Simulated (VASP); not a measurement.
Here is a VASP 6.6.1 calculation.

The input INCAR:

```
  PREC = Accurate
  ENCUT = 500
  EDIFF = 1E-7
  ISMEAR = -1
  SIGMA = 0.02
  LREAL = False
  LASPH = True
  NELM = 120
  ALGO = Normal
  ISIF = 3
  LWAVE = False
  LCHARG = False
  IBRION = 2
  NSW = 80
  EDIFFG = -0.005
  GGA_COMPAT = False
  NELMIN = 4
```

The input KPOINTS:

```
regular mesh
0
Gamma
  6 6 6
```

File POSCAR:

```
YSb
1.0
    0.0000000000      3.4765685996      3.4765685996
    3.4765685996      0.0000000000      3.4765685996
    3.4765685996      3.4765685996      0.0000000000
Y Sb
1 1
Direct
    0.0000000000      0.0000000000      0.0000000000
    0.2500000000      0.2500000000      0.2500000000
```

Potentials or basis: VASP PAW LDA potentials, release 64 (Y_sv, Sb).

Command:

```console
$ cat potpaw_LDA.64/Y_sv/POTCAR potpaw_LDA.64/Sb/POTCAR > POTCAR
$ mpirun -np 1 vasp_std > vasp.out
```

(1) Predict the relaxed cell.

(2) Estimate the band gap on the k mesh.

(3) Estimate the space group after relaxing (to 0.1 Å).

## Answers

(1) a = 4.807 Å, b = 4.807 Å, c = 4.807 Å, α = 60.00°, β = 60.00°, γ = 60.00°.

(2) 1.30 eV.

(3) F-43m (No. 216).

Caveat: the structure was generated, so it needn't be the stable form of YSb; spin-orbit coupling is left out, which moves the levels of the heavy elements.

Time and hardware: the LDA cell relaxation behind this (2 atoms in its input) took 37 s on one MPI rank of Intel Xeon 8481C. The host was shared, so the time is rough.
